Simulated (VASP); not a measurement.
# CoGe (P2_13) in VASP: notebook

CoGe is run at these levels: LDA; tasks: single point.

All numbers are computed with VASP 6.6.1; they aren't measurements. Logs are shortened: lines on timing, memory, paths and dates and some standing lists are left out, and cuts for length are marked.

### Step 1. The cell of the first run

It takes space group P2_13 (No. 198, cubic). The conventional cell has a = 4.459 Å, b = 4.459 Å, c = 4.459 Å, α = 90.00°, β = 90.00°, γ = 90.00°. Co (site symmetry 3) has 7 Ge at 2.32 to 2.48 Å and 6 Co at 2.74 Å within 3.1 Å. Ge (site symmetry 3) has 7 Co at 2.32 to 2.48 Å and 6 Ge at 2.76 Å within 3.1 Å.

### Step 2. Single point, LDA

Input file INCAR:

```
SYSTEM = CoGe
ALGO     = Normal         ! electronic algorithm
EDIFF    = 1E-6           ! SCF threshold, eV
ENCUT    = 520            ! plane-wave cutoff, eV
ISIF     = 2              ! what is computed and relaxed
ISMEAR   = 0              ! smearing method
LASPH    = .TRUE.         ! aspherical terms in the spheres
LCHARG   = .FALSE.        ! write CHGCAR
LREAL    = .FALSE.        ! projectors in reciprocal space
LWAVE    = .FALSE.        ! write WAVECAR
NBANDS   = 56             ! bands
NELM     = 80             ! most SCF steps
PREC     = Accurate       ! precision mode
SIGMA    = 0.05           ! smearing width, eV
```

Input file KPOINTS:

```
k-points
0
G
  8 8 8
  0 0 0
```

Input file POSCAR:

```
CoGe
1.0
    4.4587180628      0.0000000000      0.0000000000
    0.0000000000      4.4587180628      0.0000000000
    0.0000000000      0.0000000000      4.4587180628
Co Ge
4 4
Direct
    0.1412180757      0.1412180757      0.1412180757
    0.6412180757      0.3587819243      0.8587819243
    0.8587819243      0.6412180757      0.3587819243
    0.3587819243      0.8587819243      0.6412180757
    0.8408389799      0.8408389799      0.8408389799
    0.3408389799      0.6591610201      0.1591610201
    0.1591610201      0.3408389799      0.6591610201
    0.6591610201      0.1591610201      0.3408389799
```

Potentials or basis: VASP PAW LDA potentials, release 64 (Co, Ge_d).

Started as:

```
$ cat potpaw_LDA.64/Co/POTCAR potpaw_LDA.64/Ge_d/POTCAR > POTCAR
$ mpirun -np 1 vasp_std > vasp.out
```

OUTCAR:

```text
SYSTEM = CoGe
   EDIFF = 1E-6
   ENCUT = 520
   ISIF = 2
   ISMEAR = 0
   LASPH = .TRUE.
   LREAL = .FALSE.
   NELM = 80
   PREC = Accurate

 ion  position               nearest neighbor table
   1  0.141  0.141  0.141-   5 2.32   6 2.33   7 2.33   8 2.33   6 2.48   7 2.48   8 2.48   3 2.74
                             4 2.74   2 2.74   4 2.74   3 2.74   2 2.74
   2  0.641  0.359  0.859-   6 2.32   5 2.33   7 2.33   8 2.33   7 2.48   8 2.48   5 2.48   1 2.74
                             3 2.74   3 2.74   4 2.74   4 2.74   1 2.74
   3  0.859  0.641  0.359-   7 2.32   6 2.33   5 2.33   8 2.33   8 2.48   5 2.48   6 2.48   1 2.74
                             2 2.74   2 2.74   1 2.74   4 2.74   4 2.74
   4  0.359  0.859  0.641-   8 2.32   6 2.33   7 2.33   5 2.33   6 2.48   7 2.48   5 2.48   1 2.74
                             1 2.74   2 2.74   2 2.74   3 2.74   3 2.74
   5  0.841  0.841  0.841-   1 2.32   2 2.33   3 2.33   4 2.33   2 2.48   3 2.48   4 2.48   6 2.76
                             7 2.76   8 2.76   8 2.76   7 2.76   6 2.76
   6  0.341  0.659  0.159-   2 2.32   1 2.33   3 2.33   4 2.33   3 2.48   4 2.48   1 2.48   8 2.76
                             5 2.76   7 2.76   7 2.76   8 2.76   5 2.76
   7  0.159  0.341  0.659-   3 2.32   2 2.33   1 2.33   4 2.33   4 2.48   1 2.48   2 2.48   8 2.76
                             5 2.76   6 2.76   5 2.76   6 2.76   8 2.76
   8  0.659  0.159  0.341-   4 2.32   2 2.33   3 2.33   1 2.33   2 2.48   3 2.48   1 2.48   7 2.76
                             5 2.76   5 2.76   6 2.76   6 2.76   7 2.76

  LATTYP: Found a simple cubic cell.
 ALAT       =     4.4587180628

  Lattice vectors:

 A1 = (   4.4587180628,   0.0000000000,   0.0000000000)
 A2 = (   0.0000000000,   4.4587180628,   0.0000000000)
 A3 = (   0.0000000000,   0.0000000000,   4.4587180628)

Analysis of symmetry for initial positions (statically):
=====================================================================
 Subroutine PRICEL returns:
 Original cell was already a primitive cell.

 Routine SETGRP: Setting up the symmetry group for a
 simple cubic supercell.

 Subroutine GETGRP returns: Found 12 space group operations
 (whereof  3 operations were pure point group operations)
 out of a pool of 48 trial point group operations.

The static configuration has the point symmetry C_3 .
 The point group associated with its full space group is T   .

Analysis of symmetry for dynamics (positions and initial velocities):
=====================================================================
 Subroutine PRICEL returns:
 Original cell was already a primitive cell.

 Routine SETGRP: Setting up the symmetry group for a
 simple cubic supercell.

 Subroutine GETGRP returns: Found 12 space group operations
 (whereof  3 operations were pure point group operations)
 out of a pool of 48 trial point group operations.

The dynamic configuration has the point symmetry C_3 .
 The point group associated with its full space group is T   .

 Subroutine INISYM returns: Found 12 space group operations
 (whereof  3 operations are pure point group operations),
 and found     1 'primitive' translations

----------------------------------------------------------------------------------------

                                     Primitive cell

  volume of cell :      88.6401

  direct lattice vectors                    reciprocal lattice vectors
     4.458718063  0.000000000  0.000000000     0.224279711  0.000000000  0.000000000
     0.000000000  4.458718063  0.000000000     0.000000000  0.224279711  0.000000000
     0.000000000  0.000000000  4.458718063     0.000000000  0.000000000  0.224279711

  length of vectors
     4.458718063  4.458718063  4.458718063     0.224279711  0.224279711  0.224279711

  position of ions in fractional coordinates (direct lattice)
     0.141218076  0.141218076  0.141218076
     0.641218076  0.358781924  0.858781924
     0.858781924  0.641218076  0.358781924
     0.358781924  0.858781924  0.641218076
     0.840838980  0.840838980  0.840838980
     0.340838980  0.659161020  0.159161020
     0.159161020  0.340838980  0.659161020
     0.659161020  0.159161020  0.340838980

  ion indices of the primitive-cell ions
   primitive index   ion index
                 1           1
                 2           2
                 3           3
                 4           4
                 5           5
                 6           6
                 7           7
                 8           8

----------------------------------------------------------------------------------------

 KPOINTS: k-points

Automatic generation of k-mesh.
 Grid dimensions read from file:
 generate k-points for:    8    8    8

 Generating k-lattice:

  Cartesian coordinates                     Fractional coordinates (reciprocal lattice)
     0.028034964  0.000000000  0.000000000     0.125000000  0.000000000  0.000000000
     0.000000000  0.028034964  0.000000000     0.000000000  0.125000000  0.000000000
     0.000000000  0.000000000  0.028034964     0.000000000  0.000000000  0.125000000

  Length of vectors
     0.028034964  0.028034964  0.028034964

  Shift w.r.t. Gamma in fractional coordinates (k-lattice)
     0.000000000  0.000000000  0.000000000

 Subroutine IBZKPT returns following result:
 ===========================================

 Found     45 irreducible k-points:

 Following reciprocal coordinates:
            Coordinates               Weight
  0.000000  0.000000  0.000000      1.000000
  0.125000  0.000000  0.000000      6.000000
  0.250000  0.000000  0.000000      6.000000
  0.375000  0.000000  0.000000      6.000000
  0.500000  0.000000  0.000000      3.000000
  0.125000  0.125000  0.000000     12.000000
[... 16 lines left out ...]
  0.250000  0.125000  0.125000     24.000000
  0.375000  0.125000  0.125000     24.000000
 [... further k-points ...]
   k-points           NKPTS =     45   k-points in BZ     NKDIM =     45   number of bands    NBANDS=     56
   number of dos      NEDOS =    301   number of ions     NIONS =      8
   total plane-waves  NPLWV =  46656
   dimension x,y,z NGX =    36 NGY =   36 NGZ =   36
   dimension x,y,z NGXF=    72 NGYF=   72 NGZF=   72
   ions per type =               4   4
   NGX,Y,Z   is equivalent  to a cutoff of  13.42, 13.42, 13.42 a.u.
   NGXF,Y,Z  is equivalent  to a cutoff of  26.85, 26.85, 26.85 a.u.
 SYSTEM =  CoGe
   PREC   = accura    normal or accurate (medium, high low for compatibility)
   ISTART =      0    job   : 0-new  1-cont  2-samecut
   ICHARG =      2    charge: 1-file 2-atom 10-const
   ISPIN  =      1    spin polarized calculation?
   LNONCOLLINEAR =      F non collinear calculations
   LSORBIT =      F    spin-orbit coupling
   LASPH  =      T    aspherical Exc in radial PAW
   ENCUT  =  520.0 eV  38.22 Ry    6.18 a.u.   8.29  8.29  8.29*2*pi/ulx,y,z
   NELM   =     80;   NELMIN=  2; NELMDL= -5     # of ELM steps
   EDIFF  = 0.1E-05   stopping-criterion for ELM
   LREAL  =      F    real-space projection
   EDIFFG = 0.1E-04   stopping-criterion for IOM
   NSW    =      0    number of steps for IOM
   IBRION =     -1    ionic relax: 0-MD 1-quasi-New 2-CG
   NFREE  =      0    steps in history (QN), initial steepest desc. (CG)
   ISIF   =      2    stress and relaxation
   ISYM   =      2    0-nonsym 1-usesym 2-fastsym
   POTIM  = 0.5000    time-step for ionic-motion
   TEBEG  =    0.0;   TEEND  =   0.0 temperature during run
   PSTRESS=    0.0 pullay stress
   NELECT =      92.0000    total number of electrons
   NUPDOWN=      -1.0000    fix difference up-down
   EMIN   =  10.00;   EMAX   =-10.00  energy-range for DOS
   EFERMI =   0.00;   METHOD = LEGACY
   ISMEAR =     0;   SIGMA  =   0.05  broadening in eV -4-tet -1-fermi 0-gaus
   EFERMI_NEDOS =   21; number of points for ismear=-14 and -15
   IALGO  =     38    algorithm
   IMIX   =      4    mixing-type and parameters
     AMIX     =   0.40;   BMIX     =  1.00
     AMIX_MAG =   1.60;   BMIX_MAG =  1.00
  volume/ion in A,a.u.               =      11.08        74.77
  Fermi-wavevector in a.u.,A,eV,Ry     =   1.657528  3.132273 37.380614  2.747398
  Thomas-Fermi vector in A             =   2.745265
   LORBIT       =      0    0 simple, 1 ext, 2 COOP (PROOUT), +10 PAW based schemes
   GGA     = CA    functional components
   LHFCALC =     F    Hartree Fock is set to
   AEXX    =    0.0000 exact exchange contribution
   IVDW    =     0    specifies the selected vdW correction
   LEPSILON=     F    determine dielectric tensor
   LRPA    =     F    only Hartree local field effects (RPA)
 non-spin polarized calculation
 Gauss-broadening in eV      SIGMA  =   0.05
  energy-cutoff  :      520.00
  volume of cell :       88.64
 maximum number of plane-waves:      2409
 NGX is ok and might be reduce to    36
   NGX = 17   NGY = 17   NGZ = 17

 number of electron      91.9999980 magnetization

 Free energy of the ion-electron system (eV)
  ---------------------------------------------------
  ext. energy  EPLUGINS =         0.00000000
  ---------------------------------------------------
  free energy    TOTEN  =       -55.95606736 eV

  energy without entropy =      -55.95401784  energy(sigma->0) =      -55.95504260

 E-fermi :  11.5681     XC(G=0): -14.0749

 val. band max:       11.5674364880   @ k =   0.1250   0.1250   0.1250
 cond. band min:      11.5733348431   @ k =   0.5000   0.5000   0.0000
 fundamental gap:      0.0058983552
 Fermi energy:        11.5680803533

 k-point     1 :       0.0000    0.0000    0.0000
  band No.  band energies     occupation
      1     -13.4262      2.00000
      2     -13.4262      2.00000
      3     -13.4262      2.00000
      4     -13.3757      2.00000
      5     -13.3757      2.00000
      6     -13.3757      2.00000
[... 48 lines left out ...]
     55      15.3978      0.00000
     56      16.8109      0.00000

 k-point     2 :       0.1250    0.0000    0.0000
  band No.  band energies     occupation
      1     -13.4286      2.00000
      2     -13.4248      2.00000
      3     -13.4245      2.00000
      4     -13.3766      2.00000
      5     -13.3751      2.00000
      6     -13.3727      2.00000
[... 1291 lines left out ...]
  band No.  band energies     occupation
      1     -13.4278      2.00000
      2     -13.4219      2.00000
      3     -13.4143      2.00000
      4     -13.3943      2.00000
      5     -13.3748      2.00000
      6     -13.3637      2.00000
[... 48 lines left out ...]
     55      16.9527      0.00000
     56      17.4126      0.00000

 [... further k-points ...]

------------------------ aborting loop because EDIFF is reached ----------------------------------------

  FORCE on cell =-STRESS in cart. coord.  units (eV):
  Direction    XX          YY          ZZ          XY          YZ          ZX
  --------------------------------------------------------------------------------------
  -------------------------------------------------------------------------------------
  Total        5.9253269      5.9253269      5.9253269      0.0000000      0.0000000      0.0000000
  in kB      107.1008357    107.1008357    107.1008357      0.0000000      0.0000000      0.0000000
  external PRESSURE =     107.1008357 kB  Pullay stress =       0.0000000 kB

 VOLUME and BASIS-vectors are now :
 -----------------------------------------------------------------------------
  energy-cutoff  :      520.00
  volume of cell :       88.64
      direct lattice vectors                 reciprocal lattice vectors
     4.458718063  0.000000000  0.000000000     0.224279711  0.000000000  0.000000000
     0.000000000  4.458718063  0.000000000     0.000000000  0.224279711  0.000000000
     0.000000000  0.000000000  4.458718063     0.000000000  0.000000000  0.224279711

 POSITION                                       TOTAL-FORCE (eV/Angst)
 -----------------------------------------------------------------------------------
      0.62965      0.62965      0.62965         0.021905      0.021905      0.021905
      2.85901      1.59971      3.82907         0.021905     -0.021905     -0.021905
      3.82907      2.85901      1.59971        -0.021905      0.021905     -0.021905
      1.59971      3.82907      2.85901        -0.021905     -0.021905      0.021905
      3.74906      3.74906      3.74906         0.000420      0.000420      0.000420
      1.51970      2.93901      0.70965         0.000420     -0.000420     -0.000420
      0.70965      1.51970      2.93901        -0.000420      0.000420     -0.000420
      2.93901      0.70965      1.51970        -0.000420     -0.000420      0.000420
 -----------------------------------------------------------------------------------
    total drift:                               -0.000000      0.000000     -0.000000

  FREE ENERGIE OF THE ION-ELECTRON SYSTEM (eV)
  ---------------------------------------------------
  free  energy   TOTEN  =       -55.9560673645 eV

  energy  without entropy=      -55.9540178378  energy(sigma->0) =      -55.95504260
```

Run time: 8.2 min. Hardware: 1 thread of Intel Xeon 8259CL, shared host; peak memory 0.25 GiB.

What came out:

```
Free energy            : -55.9561 eV
Pressure               : 10.7 GPa
Largest force          : 0.038 eV/Å
Band gap on the k mesh : zero (bands 46 and 47 overlap by 0.25 eV)
```

Forces on the atoms (eV/Å):
```
Co   0.022  0.022  0.022
Co   0.022 -0.022 -0.022
Co  -0.022  0.022 -0.022
Co  -0.022 -0.022  0.022
Ge   0.000  0.000  0.000
Ge   0.000  0.000  0.000
Ge   0.000  0.000  0.000
Ge   0.000  0.000  0.000
```

Levels at points of the mesh, in eV from the Fermi level:
| k point | band 43 | band 44 | band 45 | band 46 | band 47 | band 48 | band 49 | band 50 |
| --- | --- | --- | --- | --- | --- | --- | --- | --- |
| (0.00, 0.00, 0.00) | -0.75 | -0.75 | -0.03 | -0.03 | -0.03 | 2.15 | 2.15 | 2.15 |
| (0.50, 0.00, 0.00) | -0.62 | -0.62 | -0.44 | -0.44 | 1.09 | 1.09 | 1.22 | 1.22 |
| (0.50, 0.50, 0.00) | -0.94 | -0.94 | 0.01 | 0.01 | 0.46 | 0.46 | 1.77 | 1.77 |
| (0.50, 0.50, 0.50) | -1.11 | -1.11 | -0.25 | -0.25 | -0.25 | -0.25 | 5.11 | 5.11 |

Caveat: the cell stands under pressure; the run has no spin polarisation. Spin polarisation is off, so any magnetic state and its effect on volume and gap are missing.

### Step 3. Single point, LDA

This run uses another cell than the first one, of 11.31 Å³/atom.

Input file INCAR:

```
ALGO     = Normal         # electronic algorithm
EDIFF    = 1E-6           # SCF threshold, eV
ENCUT    = 520            # plane-wave cutoff, eV
ISIF     = 2              # what is computed and relaxed
ISMEAR   = 0              # smearing method
LASPH    = T              # aspherical terms in the spheres
LCHARG   = T              # write CHGCAR
LELF     = T              # ELF
LREAL    = F              # projectors in reciprocal space
LVHAR    = T            
LWAVE    = F              # write WAVECAR
NBANDS   = 56             # bands
NELM     = 100            # most SCF steps
PREC     = Accurate       # precision mode
SIGMA    = 0.05           # smearing width, eV
```

Input file KPOINTS:

```
k-points
0
Gamma
  8 8 8
```

Input file POSCAR:

```
CoGe
1.0
    4.4899823739      0.0000000000      0.0000000000
    0.0000000000      4.4899823739      0.0000000000
    0.0000000000      0.0000000000      4.4899823739
Co Ge
4 4
Direct
    0.1398895798      0.1398895798      0.1398895798
    0.6398895798      0.3601104202      0.8601104202
    0.8601104202      0.6398895798      0.3601104202
    0.3601104202      0.8601104202      0.6398895798
    0.8404895611      0.8404895611      0.8404895611
    0.3404895611      0.6595104389      0.1595104389
    0.1595104389      0.3404895611      0.6595104389
    0.6595104389      0.1595104389      0.3404895611
```

Potentials or basis: VASP PAW LDA potentials, release 64 (Co, Ge_d).

Started as:

```
$ cat potpaw_LDA.64/Co/POTCAR potpaw_LDA.64/Ge_d/POTCAR > POTCAR
$ mpirun -np 1 vasp_std > vasp.out
```

Run time: 8.1 min. Hardware: 1 thread of Intel Xeon 8259CL, shared host; peak memory 0.26 GiB.

It converged, with:

* Free energy: -56.0507 eV
* Pressure: 5.6 GPa
* Largest force: 0.038 eV/Å
* Band gap on the k mesh: zero (bands 46 and 47 overlap by 0.25 eV)

Forces in eV/Å, atoms in the order of the input:
```
Co   0.022  0.022  0.022
Co   0.022 -0.022 -0.022
Co  -0.022  0.022 -0.022
Co  -0.022 -0.022  0.022
Ge  -0.004 -0.004 -0.004
Ge  -0.004  0.004  0.004
Ge   0.004 -0.004  0.004
Ge   0.004  0.004 -0.004
```

Levels at points of the mesh, in eV from the Fermi level:
| k point | band 44 | band 45 | band 46 | band 47 | band 48 | band 49 |
| --- | --- | --- | --- | --- | --- | --- |
| (0.00, 0.00, 0.00) | -0.73 | -0.03 | -0.03 | -0.03 | 2.07 | 2.07 |
| (0.50, 0.00, 0.00) | -0.60 | -0.43 | -0.43 | 1.06 | 1.06 | 1.17 |
| (0.50, 0.50, 0.00) | -0.92 | 0.01 | 0.01 | 0.44 | 0.44 | 1.70 |
| (0.50, 0.50, 0.50) | -1.08 | -0.24 | -0.24 | -0.24 | -0.24 | 4.97 |

Caveat: the cell stands under pressure; the run has no spin polarisation.

[end of part 1 of 2]
